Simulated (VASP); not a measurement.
Wanted: the native input for a VASP 6.6.1 run.

```yaml
Task: single point
Functional: r2SCAN
Potentials_or_basis: VASP PAW PBE potentials, release 64 (Mg, Se)
Cutoff: 520 eV
k_mesh: 3 × 3 × 3
Occupations: fermi-dirac, width 0.146 eV
Spin: no spin polarisation
Dipole_correction: no
Further_INCAR_settings: LREAL = Auto; ALGO = Normal; EDIFF = 1e-07; NBANDS = 46
```

MgSe:

```
Mg Se
1.0
     7.69208    0.00000    0.00000
    -3.84604    6.66154    0.00000
     0.00000    0.00000    6.41603
Mg Se
8 8
Direct
  0.99747 0.02182 0.99765
  0.02255 0.00762 0.51282
  0.98862 0.51968 0.99663
  0.02434 0.48671 0.47577
  0.48330 0.00473 0.02146
  0.49390 0.97237 0.53551
  0.46781 0.52061 0.96575
  0.47322 0.48825 0.50229
  0.16314 0.32914 0.25622
  0.34538 0.17991 0.75081
  0.16683 0.84301 0.24896
  0.32154 0.66160 0.76460
  0.67926 0.32327 0.24223
  0.83933 0.18075 0.75056
  0.65669 0.81600 0.23669
  0.84284 0.65961 0.74750
```

The input as run:

POSCAR

```
MgSe
1.0
    7.6920825060      0.0000000000      0.0000000000
   -3.8460412530      6.6615388582      0.0000000000
    0.0000000000      0.0000000000      6.4160308840
Mg Se
8 8
Direct
   -0.0025293907      0.0218228855     -0.0023497393
    0.0225499536      0.0076185099      0.5128246823
   -0.0113784424      0.5196821746     -0.0033684377
    0.0243403836      0.4867057100      0.4757720240
    0.4832956424      0.0047284870      0.0214607757
    0.4939045552     -0.0276347559      0.5355053712
    0.4678139522      0.5206058351     -0.0342460945
    0.4732162450      0.4882488970      0.5022860797
    0.1631392111      0.3291413661      0.2562202442
    0.3453834145      0.1799132341      0.7508146527
    0.1668322396      0.8430110699      0.2489643565
    0.3215436993      0.6615957805      0.7645984081
    0.6792566327      0.3232692995      0.2422305983
    0.8393313796      0.1807516290      0.7505579520
    0.6566895933      0.8160033463      0.2366858931
    0.8428389608      0.6596117044      0.7475012335
```

INCAR.step1

```
SYSTEM = MgSe
ALGO = Normal
EDIFF = 1E-4
ENCUT = 520
GGA = PE
ISMEAR = -1
LASPH = .True.
LCHARG = .False.
LREAL = Auto
LWAVE = .True.
NBANDS = 46
NELM = 100
PREC = Accurate
SIGMA = 0.146
```

INCAR.step2

```
SYSTEM = MgSe
ALGO = Normal
EDIFF = 1E-7
ENCUT = 520
ISIF = 2
ISMEAR = -1
ISTART = 1
LASPH = .True.
LCHARG = .False.
LMIXTAU = .True.
LREAL = Auto
LWAVE = .False.
METAGGA = R2SCAN
NBANDS = 46
NELM = 100
PREC = Accurate
SIGMA = 0.146
```

KPOINTS

```
k-points
0
Gamma
  3 3 3
  0 0 0
```

Potentials or basis: VASP PAW PBE potentials, release 64 (Mg, Se).

Run with:

```bash
$ cat potpaw_PBE.64/Mg/POTCAR potpaw_PBE.64/Se/POTCAR > POTCAR
$ cp INCAR.step1 INCAR
$ mpirun -np 1 vasp_std > vasp.out
$ cp INCAR.step2 INCAR
$ mpirun -np 1 vasp_std > vasp.out
```

It gave:

| Quantity | Value |
| --- | --- |
| Pressure | 1.8 GPa |
| Largest force | 3.024 eV/Å |
| Band gap on the k mesh | 2.72 eV, indirect (least direct gap 2.73 eV) |

Caveat: the PAW data sets were made with another functional, which shifts forces and pressure a little.

It took 17 min on 1 thread of Intel(R) Xeon(R) Platinum 8259CL CPU @ 2.50GHz (Skylake/Cascade Lake), on a shared host, peak memory 0.52 GiB.
